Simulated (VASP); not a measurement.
# KTaO3 (R-3m) in VASP: further runs, part 2 of 2

VASP 6.6.1. The steps go on from the part before.

### Step 3. Single point, r2SCAN

POSCAR reads:

```
KTaO3
1.0
    4.2206877437      1.0551719359      1.0551719359
    1.0551719359      4.2206877437      1.0551719359
    1.0551719359      1.0551719359      4.2206877437
K Ta O
1 1 3
Direct
    0.5000000000      0.5000000000      0.5000000000
    0.0000000000      0.0000000000      0.0000000000
    0.5000000000      0.0000000000      0.0000000000
    0.0000000000      0.5000000000      0.0000000000
    0.0000000000      0.0000000000      0.5000000000
```

INCAR.step1 reads:

```
SYSTEM = KTaO3
  PREC = Accurate
  ENCUT = 520
  ISMEAR = 0
  SIGMA = 0.05
  LREAL = .False.
  LASPH = .True.
  NELM = 100
  NBANDS = 27
  GGA = PE
  ALGO = Normal
  EDIFF = 1E-4
  LWAVE = .True.
  LCHARG = .False.
```

INCAR.step2 reads:

```
SYSTEM = KTaO3
  PREC = Accurate
  ENCUT = 520
  EDIFF = 1E-6
  ISMEAR = 0
  SIGMA = 0.05
  LREAL = .False.
  LASPH = .True.
  NELM = 100
  ALGO = Normal
  ISIF = 2
  LWAVE = .False.
  LCHARG = .False.
  METAGGA = R2SCAN
  LMIXTAU = .True.
  NBANDS = 27
  ISTART = 1
```

KPOINTS reads:

```
Automatic mesh
0
Gamma
  6 6 6
  0 0 0
```

Potentials or basis: VASP PAW PBE potentials, release 64 (K_sv, Ta_pv, O).

Run with:

```sh
> cat potpaw_PBE.64/K_sv/POTCAR potpaw_PBE.64/Ta_pv/POTCAR potpaw_PBE.64/O/POTCAR > POTCAR
> cp INCAR.step1 INCAR
> mpirun -np 1 vasp_std > vasp.out
> cp INCAR.step2 INCAR
> mpirun -np 1 vasp_std > vasp.out
```

OUTCAR:

```text
SYSTEM = KTaO3
   PREC = Accurate
   ENCUT = 520
   EDIFF = 1E-6
   ISMEAR = 0
   LREAL = .False.
   LASPH = .True.
   NELM = 100
   ISIF = 2
   METAGGA = R2SCAN
   ISTART = 1

 ion  position               nearest neighbor table
   1  0.500  0.500  0.500-   3 2.24   4 2.24   3 2.24   5 2.24   4 2.24   5 2.24   2 3.17   2 3.17
                             2 3.17   2 3.17   2 3.17   2 3.17
   2  0.000  0.000  0.000-   3 2.24   4 2.24   5 2.24   5 2.24   4 2.24   3 2.24   1 3.17   1 3.17
                             1 3.17   1 3.17   1 3.17   1 3.17
   3  0.500  0.000  0.000-   2 2.24   2 2.24   1 2.24   1 2.24
   4  0.000  0.500  0.000-   2 2.24   2 2.24   1 2.24   1 2.24
   5  0.000  0.000  0.500-   2 2.24   2 2.24   1 2.24   1 2.24

  LATTYP: Found a face centered cubic cell.
 ALAT       =     6.3310316155

  Lattice vectors:

 A1 = (   4.2206877437,   1.0551719359,   1.0551719359)
 A2 = (   1.0551719359,   4.2206877437,   1.0551719359)
 A3 = (   1.0551719359,   1.0551719359,   4.2206877437)

Analysis of symmetry for initial positions (statically):
[... 182 lines left out ...]
 val. band max:        3.7107265703   @ k =   0.5000   0.1667   0.0000
 cond. band min:       3.7210705049   @ k =   0.1667   0.1667   0.3333
 fundamental gap:      0.0103439347
 Fermi energy:         3.7133115559

 k-point     1 :       0.0000    0.0000    0.0000
  band No.  band energies     occupation
      1     -34.0843      2.00000
      2     -34.0843      2.00000
      3     -33.8514      2.00000
      4     -25.8852      2.00000
      5     -17.0955      2.00000
      6     -14.8587      2.00000
[... 709 lines left out ...]
     26       9.8022      0.00000
     27      11.5438      0.00000

 [... further k-points ...]

------------------------ aborting loop because EDIFF is reached ----------------------------------------

  FORCE on cell =-STRESS in cart. coord.  units (eV):
  Direction    XX          YY          ZZ          XY          YZ          ZX
  --------------------------------------------------------------------------------------
  -------------------------------------------------------------------------------------
  Total        4.7919855      4.7919855      4.7919855    -16.4194238    -16.4194238    -16.4194238
  in kB      121.0215246    121.0215246    121.0215246   -414.6723143   -414.6723143   -414.6723143
  external PRESSURE =     121.0215246 kB  Pullay stress =       0.0000000 kB

 VOLUME and BASIS-vectors are now :
 -----------------------------------------------------------------------------
  energy-cutoff  :      520.00
  volume of cell :       63.44
      direct lattice vectors                 reciprocal lattice vectors
     4.220687744  1.055171936  1.055171936     0.263253569 -0.052650714 -0.052650714
     1.055171936  4.220687744  1.055171936    -0.052650714  0.263253569 -0.052650714
     1.055171936  1.055171936  4.220687744    -0.052650714 -0.052650714  0.263253569

 POSITION                                       TOTAL-FORCE (eV/Angst)
 -----------------------------------------------------------------------------------
      3.16552      3.16552      3.16552         0.000000     -0.000000      0.000000
      0.00000      0.00000      0.00000        -0.000000      0.000000     -0.000000
      2.11034      0.52759      0.52759         0.000000      0.000000     -0.000000
      0.52759      2.11034      0.52759        -0.000000     -0.000000     -0.000000
      0.52759      0.52759      2.11034        -0.000000      0.000000      0.000000
 -----------------------------------------------------------------------------------
    total drift:                                0.000000      0.000000     -0.000000

  FREE ENERGIE OF THE ION-ELECTRON SYSTEM (eV)
  ---------------------------------------------------
  free  energy   TOTEN  =       -73.0586194163 eV

  energy  without entropy=      -73.0510077164  energy(sigma->0) =      -73.05481357
```

OSZICAR.step1:

```text
N       E                     dE             d eps       ncg     rms          rms(c)
DAV:   1     0.335008098430E+03    0.33501E+03   -0.20693E+04  1728   0.141E+03
DAV:   2    -0.202821014680E+02   -0.35529E+03   -0.34002E+03  2087   0.403E+02
DAV:   3    -0.415825930601E+02   -0.21300E+02   -0.21159E+02  2194   0.956E+01
DAV:   4    -0.425707427250E+02   -0.98815E+00   -0.98685E+00  2921   0.133E+01
DAV:   5    -0.425749344281E+02   -0.41917E-02   -0.41914E-02  2107   0.986E-01    0.281E+01
DAV:   6    -0.355034394818E+02    0.70715E+01   -0.16120E+02  1770   0.489E+01    0.273E+01
DAV:   7    -0.293841005745E+02    0.61193E+01   -0.48528E+01  1801   0.317E+01    0.142E+01
DAV:   8    -0.281093801812E+02    0.12747E+01   -0.90038E+00  1938   0.101E+01    0.691E+00
DAV:   9    -0.279940701784E+02    0.11531E+00   -0.94121E-01  1983   0.523E+00    0.108E+00
DAV:  10    -0.279989501141E+02   -0.48799E-02   -0.16966E-01  2108   0.182E+00    0.110E+00
DAV:  11    -0.279842531105E+02    0.14697E-01   -0.13317E-01  1950   0.130E+00    0.536E-01
DAV:  12    -0.279822662841E+02    0.19868E-02   -0.75955E-03  2116   0.323E-01    0.166E-01
DAV:  13    -0.279822820880E+02   -0.15804E-04   -0.18496E-04  1434   0.109E-01
   1 F= -.27982282E+02 E0= -.27978461E+02  d E =-.764209E-02
```

It took 98 s on 1 thread of Intel Xeon 6975P-C (Granite Rapids), shared host; peak memory 0.25 GiB.

Results:

```yaml
Free_energy: -73.0586 eV
Pressure: 12.1 GPa
Band_gap_on_the_k_mesh: zero (bands 19 and 20 overlap by 1.25 eV)
```

Stress tensor (GPa, compression positive):
```
 12.10 -41.47 -41.47
-41.47  12.10 -41.47
-41.47 -41.47  12.10
```

Caveat: the cell stands under pressure; the PAW data sets were made with another functional, which shifts forces and pressure a little; spin-orbit coupling is left out, which moves the levels of the heavy elements.

### Step 4. Single point, r2SCAN

POSCAR: that of step 3 with these lines changed.

```diff
@@ -2,5 +2,5 @@
 1.0
-    4.2206877437      1.0551719359      1.0551719359
-    1.0551719359      4.2206877437      1.0551719359
-    1.0551719359      1.0551719359      4.2206877437
+    4.0384657601     -0.4321605426     -0.4321605426
+   -0.4321605426      4.0384657601     -0.4321605426
+   -0.4321605426     -0.4321605426      4.0384657601
 K Ta O
```

INCAR.step1 reads:

```
SYSTEM = KTaO3
PREC = Accurate ; ENCUT = 520
ISMEAR = 0 ; SIGMA = 0.05
LREAL = .FALSE. ; LASPH = .TRUE.
NELM = 80 ; NBANDS = 27
GGA = PE ; ALGO = Normal
EDIFF = 1E-4 ; LWAVE = .TRUE.
LCHARG = .FALSE.
```

INCAR.step2 reads:

```
SYSTEM = KTaO3
PREC = Accurate ; ENCUT = 520
EDIFF = 1E-7 ; ISMEAR = 0
SIGMA = 0.05 ; LREAL = .FALSE.
LASPH = .TRUE. ; NELM = 80
ALGO = Normal ; ISIF = 2
LWAVE = .FALSE. ; LCHARG = .FALSE.
METAGGA = R2SCAN ; LMIXTAU = .TRUE.
NBANDS = 27 ; ISTART = 1
```

KPOINTS reads:

```
Automatic mesh
0
G
  6 6 6
  0 0 0
```

Run with:

```sh
> cat potpaw_PBE.64/K_sv/POTCAR potpaw_PBE.64/Ta_pv/POTCAR potpaw_PBE.64/O/POTCAR > POTCAR
> cp INCAR.step1 INCAR
> mpirun -np 1 vasp_std > vasp.out
> cp INCAR.step2 INCAR
> mpirun -np 1 vasp_std > vasp.out
```

Run time: 1.7 min. Hardware: 1 thread of Intel Xeon 6975P-C (Granite Rapids), shared host; peak memory 0.2 GiB.

The run converged. Its results:

```
Free energy            : -83.8654 eV
Pressure               : 0.1 GPa
Band gap on the k mesh : 0.56 eV (least direct gap 0.80 eV)
```

Stress tensor (GPa, compression positive):
```
 0.12 23.96 23.96
23.96  0.12 23.96
23.96 23.96  0.12
```

Levels at points of the mesh, in eV from the valence-band top:
```csv
k point,band 16,band 17,band 18,band 19,band 20,band 21,band 22,band 23
"(0.00, 0.00, 0.00)",-1.91,-0.48,-0.24,-0.24,0.56,1.35,1.35,5.39
"(0.50, 0.00, 0.00)",-2.44,-2.38,-1.72,-0.45,1.87,3.74,3.97,5.67
"(0.50, 0.50, 0.00)",-2.41,-1.95,-1.73,-0.19,2.52,4.41,4.95,6.56
"(0.50, 0.50, 0.50)",-2.94,-0.21,-0.21,0.00,4.39,5.48,5.48,7.62
```

Caveat: the PAW data sets were made with another functional, which shifts forces and pressure a little; spin-orbit coupling is left out, which moves the levels of the heavy elements. A k mesh can miss the band edges.

### Step 5. The runs side by side

| cell | gap on the mesh (eV) | pressure (GPa) |
| --- | --- | --- |
| a = 4.352 Å, angles 109.5°, 5 atoms | none | 7.0 |
| a = 4.477 Å, angles 60.0°, 5 atoms | none | 12.1 |
| a = 4.084 Å, angles 101.4°, 5 atoms | 0.56 | 0.1 |

Alike in all rows: task single point; level r2SCAN; potentials or basis VASP PAW PBE potentials, release 64 (K_sv, Ta_pv, O); no spin polarisation; k mesh 6 × 6 × 6; cutoff (eV) 520; smearing gaussian 0.05 eV.

Caveats: the PAW data sets were made with another functional, which shifts forces and pressure a little; spin-orbit coupling is left out, which moves the levels of the heavy elements; the cell stands under pressure (at least some runs).

Total energies depend on the potentials used, so only differences within one code and one set of settings carry meaning.

The gap in the log of VASP goes by the Fermi energy; the results here count the filled bands.